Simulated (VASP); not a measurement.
Runs of VASP 6.6.1 on Al3GaN4. The structure is that of space group Pm (No. 6), or close to it. The cells are those of the table. 

```csv
cell,gap on the mesh (eV),pressure (GPa),largest force (eV/Å)
"a = 4.786, b = 2.969, c = 5.275 Å, 8 atoms",(a),34.5,0.64
"a = 4.912, b = 3.047, c = 5.140 Å, 8 atoms",5.02,(b),0.60
"a = 4.786, b = 2.969, c = 5.140 Å, 8 atoms",5.47,(c),0.23
"a = 4.786, b = 2.969, c = 5.410 Å, 8 atoms",4.86,26.7,1.03
```

Alike in all rows: task single point; level r2SCAN; potentials or basis VASP PAW PBE potentials, release 64 (Al, Ga_d, N); no spin polarisation; k mesh 6 × 8 × 4; cutoff (eV) 520; smearing gaussian 0.05 eV.

Fill in the values left out.

(a) 5.18; (b) 26.4; (c) 43.7.

Caveats: the PAW data sets were made with another functional, which shifts forces and pressure a little; the stress differs along the axes, from 26 to 39 GPa (at least some runs); the stress differs along the axes, from 21 to 35 GPa (at least some runs); the cell stands under pressure (at least some runs); the stress differs along the axes, from 11 to 35 GPa (at least some runs).

A k mesh can miss the band edges, and the runs leave out spin-orbit coupling on Ga.

Cost: 4 timed runs behind this (r2SCAN single point; inputs of 8 atoms) took 3.3 to 4.3 min of wall time each, on one MPI rank of Intel Xeon 6975P-C (Granite Rapids). Launch command: `mpirun -np 1 vasp_std > vasp.out`. The hosts were shared with other jobs.
